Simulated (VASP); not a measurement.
Write the native input for VASP 6.6.1 that does the following.

```yaml
Task: relaxation of shape and atoms at fixed volume
Functional: PBE
Potentials_or_basis: VASP PAW PBE potentials, release 64 (Zn, S)
Cutoff: 600 eV
k_mesh: 12 × 12 × 1
Occupations: gaussian, width 0.02 eV
Spin: no spin polarisation
Dipole_correction: no
Further_INCAR_settings: LREAL = Auto; ALGO = Normal; EDIFF = 1e-07; IBRION = 2; EDIFFG = -0.01; NSW = 50; ISIF = 4
```

The structure of ZnS lies in POSCAR:

```
ZnS
1.0
    3.6871233818      0.0000000000      0.0000000000
   -1.8435616909      3.1931425155      0.0000000000
    0.0000000000      0.0000000000     30.1473434935
Zn S
10 10
Direct
    0.0000000000      0.0000000000      0.5998990683
    0.6666666667      0.3333333333      0.2001439064
    0.6666666667      0.3333333333      0.7999221532
    0.3333333333      0.6666666667      0.6998279676
    0.0000000000      0.0000000000      0.3000825014
    0.0000000000      0.0000000000      0.0001065194
    0.3333333333      0.6666666667      0.9000394405
    0.6666666667      0.3333333333      0.4999603592
    0.3333333333      0.6666666667      0.1002330995
    0.3333333333      0.6666666667      0.4000214031
    0.0000000000      0.0000000000      0.0751726580
    0.0000000000      0.0000000000      0.6748298212
    0.3333333333      0.6666666667      0.9749417401
    0.3333333333      0.6666666667      0.4749531519
    0.6666666667      0.3333333333      0.5748921035
    0.3333333333      0.6666666667      0.7747540837
    0.6666666667      0.3333333333      0.2750757326
    0.3333333333      0.6666666667      0.1751407545
    0.0000000000      0.0000000000      0.3750140824
    0.6666666667      0.3333333333      0.8749884234
```

These files were run (other wordings do the same):

INCAR

```
SYSTEM = ZnS
PREC     = Accurate       ! precision mode
ENCUT    = 600            ! plane-wave cutoff, eV
EDIFF    = 1E-7           ! SCF threshold, eV
ISMEAR   = 0              ! smearing method
SIGMA    = 0.02           ! smearing width, eV
LREAL    = Auto         
LASPH    = .True.         ! aspherical terms in the spheres
NELM     = 100            ! most SCF steps
ALGO     = Normal         ! electronic algorithm
ISIF     = 4              ! what is computed and relaxed
LWAVE    = .False.        ! write WAVECAR
LCHARG   = .False.        ! write CHGCAR
GGA      = PE             ! functional
IBRION   = 2              ! ionic algorithm
NSW      = 50             ! ionic steps
EDIFFG   = -0.01          ! ionic threshold
LUSENCCL = .False.
```

KPOINTS

```
regular mesh
0
Gamma
  12 12 1
  0 0 0
```

Potentials or basis: VASP PAW PBE potentials, release 64 (Zn, S).

The run is started by

```sh
$ cat potpaw_PBE.64/Zn/POTCAR potpaw_PBE.64/S/POTCAR > POTCAR
$ mpirun -np 1 vasp_std > vasp.out
```

Results of the run:

```json
{
 "Energy gained by relaxing": "0.0 meV/atom",
 "Ionic steps": "2",
 "Pressure after relaxing": "12.0 GPa",
 "Largest force after relaxing": "0.007 eV/Å",
 "Band gap on the k mesh": "2.61 eV"
}
```

It took 9.7 min on 1 × NVIDIA H100 80GB with 1 thread of AMD EPYC 7R13 Processor (Zen 3), on a shared host, peak memory 1.8 GiB.
